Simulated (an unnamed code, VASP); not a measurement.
**Two plane-wave programs on GaSb**

```
Ga Sb
1.0
     4.35800    0.00000    0.00000
    -2.17900    3.77414    0.00000
     0.00000    0.00000   28.00000
Ga Sb
1 1
Direct
  0.33333 0.66667 0.51079
  0.66667 0.33333 0.48921
```

Alike in both runs: task single point; functional PBE; dispersion D3(BJ); k mesh 9 × 9 × 1; occupations gaussian, width 0.01 eV; no spin polarisation.

|  | VASP | unnamed code |
| --- | --- | --- |
| version | VASP 6.6.1 | unnamed code |
| potentials or method | VASP PAW PBE potentials, release 64 (Ga_d, Sb), cutoff 400 eV | scalar-relativistic, plane waves, PAW |
| valence electrons in the cell | 18 | 28 |

|  | VASP | unnamed code | unnamed code less VASP |
| --- | --- | --- | --- |
| gap on the k mesh at the Fermi level (eV) | 0.65 | 0.68 | +0.028 |
| least direct gap on the mesh (eV) | 0.84 | 0.85 | +0.017 |
| rms of the force components (eV/Å) | 0.138 | 0.132 | -0.0053 |

Atom by atom the forces differ by 0.005 eV/Å (rms over components). VASP's potentials hold 18 valence electrons a cell and the unnamed code's 28, so a difference there can come from the potentials and not from the codes. The unnamed code's warnings: published levels not confirmed.

Neither program's run includes spin-orbit coupling.

Run times:

- unnamed code: 16 s of wall time on 1 thread of an Arm Neoverse V1, started by `dft run input.yaml --threads 1 --pin off --max-ram 3072MiB --backend cpu --events-out ev --progress --plain --runs-dir out`.

Each run was timed once on a shared host, so it is rough. A time includes anything else that the run computed. The unnamed code was a development build. These times show the scale of the cost.
